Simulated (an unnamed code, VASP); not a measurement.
This is a calculation of MnO for the unnamed code.

input.yaml

```yaml
crystal:
  lattice:
    - [0.0, 2.1785090927, 2.1785090927]
    - [2.1785090927, 0.0, 2.1785090927]
    - [2.1785090927, 2.1785090927, 0.0]
  atoms:
    - { symbol: Mn, position: [0.0, 0.0, 0.0], spin: 4.0 }
    - { symbol: O, position: [0.5, 0.5, 0.5] }
hamiltonian:
  xc: lda
  pseudopotentials: { kind: paw }
magnetization:
  spin_polarized: true
kpoints:
  mp_grid: { grid: [10, 10, 10] }
scf:
  occupations: { method: fermi_dirac, width: 0.05 }
output:
  forces: true
  stress: true
  eigenvalues: true
```

Potentials or basis: unnamed-code PAW.

Launch:

```sh
$ dft run input.yaml --threads 2 --pin off --max-ram 5632MiB --backend cpu --events-out ev --progress --plain --runs-dir out
```

Translate it to VASP 6.6.1. Potentials there: VASP PAW LDA potentials, release 64 (Mn_sv, O).

As run (the cutoff follows the program's own potentials):

File INCAR:

```
PREC = Accurate
ENCUT = 700
EDIFF = 1E-6
ISMEAR = -1
SIGMA = 0.05
LREAL = F
LASPH = T
NELM = 200
ALGO = Normal
ISIF = 2
LWAVE = F
LCHARG = F
ISPIN = 2
MAGMOM = 4 0
LORBIT = 11
LMAXMIX = 4
GGA = CA
NBANDS = 22
GGA_COMPAT = F
```

File KPOINTS:

```
Automatic mesh
0
Gamma
  10 10 10
```

The input POSCAR:

```
MnO
1.0
    0.0000000000      2.1785090927      2.1785090927
    2.1785090927      0.0000000000      2.1785090927
    2.1785090927      2.1785090927      0.0000000000
Mn O
1 1
Direct
    0.0000000000      0.0000000000      0.0000000000
    0.5000000000      0.5000000000      0.5000000000
```

Potentials or basis: VASP PAW LDA potentials, release 64 (Mn_sv, O).

The run is started by

```console
$ cat potpaw_LDA.64/Mn_sv/POTCAR potpaw_LDA.64/O/POTCAR > POTCAR
$ mpirun -np 1 vasp_std > vasp.out
```

Both were run:

|  | VASP | unnamed code | unnamed code less VASP |
| --- | --- | --- | --- |
| gap on the k mesh at the Fermi level (eV) | none | none | - |
| pressure (GPa) | -14.5 | -12.4 | +2.11 |
| net moment per atom (μB) | 2.15 | 2.18 | +0.035 |
| size of the moment on the site where the two differ most (μB) | 3.77 | 3.71 | -0.066 |

LDA's correlation is that of Perdew and Zunger in VASP and of Perdew and Wang (1992) in the unnamed code. Site moments also hang on the region over which each program counts them. A gap of «none» marks a metal or a gap that the smearing closes.

How long it took:

|  | unnamed code | VASP |
| --- | --- | --- |
| wall time | 1.4 s | not given |
| run on | 2 threads | 1 core |
| processor | Intel Xeon Platinum 8488C (Sapphire Rapids) | Intel Xeon 6975P-C (Granite Rapids) |
| launch command | `dft run input.yaml --threads 2 --pin off --max-ram 5632MiB --backend cpu --events-out ev --progress --plain --runs-dir out` | `mpirun -np 1 vasp_std > vasp.out` |

Each time is that of a single run on a shared host, so it is rough. A run may also have computed things that aren't shown. The unnamed code was a development build.
